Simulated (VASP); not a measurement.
Runs of VASP 6.6.1 on SnTe. The structure is that of space group Fm-3m (No. 225), or close to it. The cells are those of the table. 

```csv
level,spin,cell,k mesh,cutoff (eV),smearing,gap on the mesh (eV),pressure (GPa)
r2SCAN+D3(BJ),off,"a = 4.545 Å, angles 60.0°, 2 atoms",6 × 6 × 6,550,gaussian 0.05 eV,0.21,-1.8
r2SCAN+D3(BJ),off,"a = 4.425 Å, angles 60.0°, 2 atoms",6 × 6 × 6,550,gaussian 0.05 eV,(a),1.7
PBE,"non-collinear, zero start, SOC","a = 4.464 Å, angles 60.0°, 2 atoms",6 × 6 × 6,500,methfessel-paxton 0.15 eV,-,2.0
PBE,off,"a = 4.464 Å, angles 60.0°, 2 atoms",9 × 9 × 9,500,gaussian 0.05 eV,-,2.0
r2SCAN+D3(BJ),off,"a = 4.456 Å, angles 60.0°, 2 atoms",6 × 6 × 6,550,gaussian 0.05 eV,(b),0.7
```

Alike in all rows: task single point; potentials or basis VASP PAW PBE potentials, release 64 (Sn_d, Te).

Problem. Fill in the values left out.

Solution. (a) 0.04; (b) 0.03.

Caveats: spin-orbit coupling is left out, which moves the levels of the heavy elements (at least some runs); three body term missing (at least some runs); semilocal functionals underestimate gaps, and a narrow one can read as zero (at least some runs); the PAW data sets were made with another functional, which shifts forces and pressure a little (at least some runs).

A k mesh can miss the band edges, and rows without SOC leave out spin-orbit coupling on Sn, Te.

Wall-clock times with 2 atoms in the input: PBE single point, 37 s on one MPI rank of Intel Xeon (Emerald Rapids); r2SCAN+D3(BJ) single point (3 runs), 57 to 94 s each on one MPI rank of Intel Xeon 8481C; PBE single point with spin-orbit coupling, 1.8 min on one MPI rank of Intel Xeon 8481C. Launch command of the longest: `mpirun -np 1 vasp_ncl > vasp.out`. This isn't a like-for-like benchmark. The hosts were shared, so the times are rough.
